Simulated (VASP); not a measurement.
**PbC: single point with PBE**

PbC:

```
CELL_PARAMETERS angstrom
3.65711 0.00000 0.00000
-1.82855 3.16715 0.00000
0.00000 0.00000 5.97727
ATOMIC_POSITIONS crystal
Pb 0.33333 0.66667 0.25000
Pb 0.66667 0.33333 0.75000
C 0.00000 0.00000 0.00000
C 0.00000 0.00000 0.50000
```

The cell was generated, and may not be a known phase.

```json
{
 "Program": "VASP 6.6.1",
 "Task": "single point",
 "Functional": "PBE",
 "Potentials or basis": "VASP PAW PBE potentials, release 64 (Pb_d, C)",
 "Cutoff": "600 eV",
 "k mesh": "6 × 6 × 4",
 "Occupations": "gaussian, width 0.2 eV",
 "Spin": "no spin polarisation",
 "Dipole correction": "no",
 "Further INCAR settings": "ALGO = Normal; EDIFF = 1e-06; NBANDS = 26"
}
```

The pressure is 0.0 GPa and the band gap on the k mesh is zero (bands 18 and 19 overlap by 2.08 eV).

Levels at points of the mesh, in eV from the Fermi level:
| k point | band 16 | band 17 | band 18 | band 19 | band 20 | band 21 |
| --- | --- | --- | --- | --- | --- | --- |
| (0.00, 0.00, 0.00) | -0.63 | 0.21 | 0.35 | 0.35 | 2.27 | 3.05 |
| (0.50, 0.00, 0.00) | -3.76 | -2.54 | 0.20 | 1.34 | 1.39 | 3.07 |
| (0.00, 0.00, 0.50) | -0.24 | -0.24 | -0.24 | 0.51 | 0.51 | 5.88 |
| (0.50, 0.00, 0.50) | -2.20 | -1.48 | -1.48 | -0.33 | -0.33 | 3.72 |

Wall time 96 s on 1 thread of Intel Xeon 8481C, on a shared host, peak memory 0.21 GiB.

Caveat: spin-orbit coupling is left out, which moves the levels of the heavy elements.
